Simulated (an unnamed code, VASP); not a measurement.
**Two plane-wave programs on MgO**

INCAR

```
SYSTEM = MgO
ALGO = Normal ; DIPOL = 0.5 0.5 0.363
EDIFF = 1E-6 ; ENCUT = 520
GGA = PE ; GGA_COMPAT = .FALSE.
IDIPOL = 3 ; ISIF = 2
ISMEAR = 0 ; LASPH = .TRUE.
LCHARG = .FALSE. ; LDIPOL = .TRUE.
LREAL = .FALSE. ; LWAVE = .FALSE.
NBANDS = 36 ; NELM = 120
NELMDL = -8 ; PREC = Accurate
SIGMA = 0.05
```

The input KPOINTS:

```
k-points
0
G
  12 12 1
  0 0 0
```

The input POSCAR:

```
MgO
1.0
    3.0083412162      0.0000000000      0.0000000000
    0.0000000000      3.0083412162      0.0000000000
    0.0000000000      0.0000000000     31.1879923385
Mg O
6 6
Direct
    0.0000000000      0.0000000000      0.1931266496
    0.5000000000      0.5000000000      0.2604127405
    1.0000000000      1.0000000000      0.3287911954
    0.5000000000      0.5000000000      0.3969743113
    1.0000000000      1.0000000000      0.4651795923
    0.5000000000      0.5000000000      0.5335755069
    0.5000000000      0.5000000000      0.1915507624
    0.0000000000      1.0000000000      0.2606764607
    0.5000000000      0.5000000000      0.3287478907
    0.0000000000      1.0000000000      0.3969777735
    0.5000000000      0.5000000000      0.4651965520
    0.0000000000      0.0000000000      0.5333679970
```

Input for the unnamed code:

```yaml
crystal:
  lattice:
    - [3.0083412158, 0.0, 0.0]
    - [0.0, 3.0083412158, 0.0]
    - [0.0, 0.0, 31.1879923351]
  atoms:
    - { symbol: Mg, position: [0.0, 0.0, 0.1931270356] }
    - { symbol: O, position: [0.5, 0.5, 0.1915512196] }
    - { symbol: Mg, position: [0.5, 0.5, 0.2604130024] }
    - { symbol: O, position: [0.0, 1.0, 0.2606767959] }
    - { symbol: Mg, position: [1.0, 1.0, 0.3287913827] }
    - { symbol: O, position: [0.5, 0.5, 0.3287480205] }
    - { symbol: Mg, position: [0.5, 0.5, 0.3969744443] }
    - { symbol: O, position: [0.0, 1.0, 0.3969777742] }
    - { symbol: Mg, position: [1.0, 1.0, 0.4651796247] }
    - { symbol: O, position: [0.5, 0.5, 0.4651965234] }
    - { symbol: Mg, position: [0.5, 0.5, 0.5335754603] }
    - { symbol: O, position: [0.0, 0.0, 0.5333678579] }
basis:
  ecutwfc: 420
kpoints:
  mp_grid: { grid: [12, 12, 1] }
hamiltonian:
  xc: pbe
  pseudopotentials: { kind: paw, paw: { folder: soft_1 } }
scf:
  occupations: { method: gaussian, width: 0.05 }
  n_extra_bands: 10
  max_iter: 160
output:
  forces: true
  eigenvalues: true
  write_density: true
  write_potential: true
  elf: true
  volumetric_format: npy
efield:
  axis: 3
  dipole_correction: true
```

Alike in both runs: task single point; functional PBE; k mesh 12 × 12 × 1; occupations gaussian, width 0.05 eV; no spin polarisation.

```csv
,VASP,unnamed code
version,VASP 6.6.1,unnamed code
potentials or method,"VASP PAW PBE potentials, release 64 (Mg, O)","scalar-relativistic, plane waves, PAW"
plane-wave cutoff (eV),520,420
valence electrons in the cell,48,96
```

The unnamed code gave:

```
gap on the k mesh at the Fermi level (eV) : 3.26
least direct gap on the mesh (eV)         : 3.26
rms of the force components (eV/Å)        : 0.117
```

What did VASP give for the same quantities?

gap on the k mesh at the Fermi level (eV): 3.24; least direct gap on the mesh (eV): 3.24; rms of the force components (eV/Å): 0.122.

VASP's potentials hold 48 valence electrons a cell and the unnamed code's 96, so a difference there can come from the potentials and not from the codes. The unnamed code's warnings: xc potential rough in thin density.

How long it took:

|  | unnamed code | VASP |
| --- | --- | --- |
| wall time | 9.4 s | not given |
| run on | 2 threads | 1 core |
| processor | AMD EPYC 7R13 (Zen 3) | virtual AMD Turin |
| GPUs | 1 NVIDIA H100 GPU | none |
| launch command | not recorded | `mpirun -np 1 vasp_std > vasp.out` |

Each time is that of a single run on a shared host, so it is rough. A time includes anything else that the run computed. The unnamed code was a development build. These times show the scale of the cost.
